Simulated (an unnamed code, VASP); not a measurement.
PIr: VASP beside the unnamed code

```
Ir P
1.0
     0.00000    2.62584    2.62584
     2.62584    0.00000    2.62584
     2.62584    2.62584    0.00000
Ir P
1 1
Direct
  0.00000 0.00000 0.00000
  0.25381 0.25381 0.24619
```

Alike in both runs: task single point; functional PBE; k mesh 12 × 12 × 12; occupations gaussian, width 0.05 eV; no spin polarisation.

```csv
,VASP,unnamed code
version,VASP 6.6.1,unnamed code
potentials or method,"VASP PAW PBE potentials, release 64 (Ir, P), cutoff 520 eV","scalar-relativistic, plane waves, PAW"
valence electrons in the cell,14,22
```

The unnamed code gave:

| Quantity | Value |
| --- | --- |
| gap on the k mesh at the Fermi level (eV) | none |
| pressure (GPa) | -0.1 |
| traceless stress, the component that is largest in VASP (GPa) | -1.33 |
| rms of the force components (eV/Å) | 0.173 |

Estimate VASP's values.

gap on the k mesh at the Fermi level (eV): none; pressure (GPa): 0.4; traceless stress, the component that is largest in VASP (GPa): -1.39; rms of the force components (eV/Å): 0.178.

Atom by atom the forces differ by 0.005 eV/Å (rms over components). A gap of «none» marks a metal or a gap that the smearing closes. The functional is the same, so the differences come from potentials, cutoffs and numerics. VASP's potentials hold 14 valence electrons a cell and the unnamed code's 22, so a difference there can come from the potentials and not from the codes.

Spin-orbit coupling is off throughout.

Cost of the runs:

|  | VASP | unnamed code |
| --- | --- | --- |
| wall time | not given | 7.8 s |
| run on | 1 core | 2 threads |
| processor | AMD EPYC 7R13 | Arm Neoverse V2 |
| launch command | `mpirun -np 1 vasp_std > vasp.out` | `dft run input.yaml --threads 2 --pin off --max-ram 2662MiB --backend cpu --events-out ev --progress --plain --runs-dir out` |

Each run was timed once on a shared host, so it is rough. A run may also have computed things that aren't shown. The unnamed code was a development build.
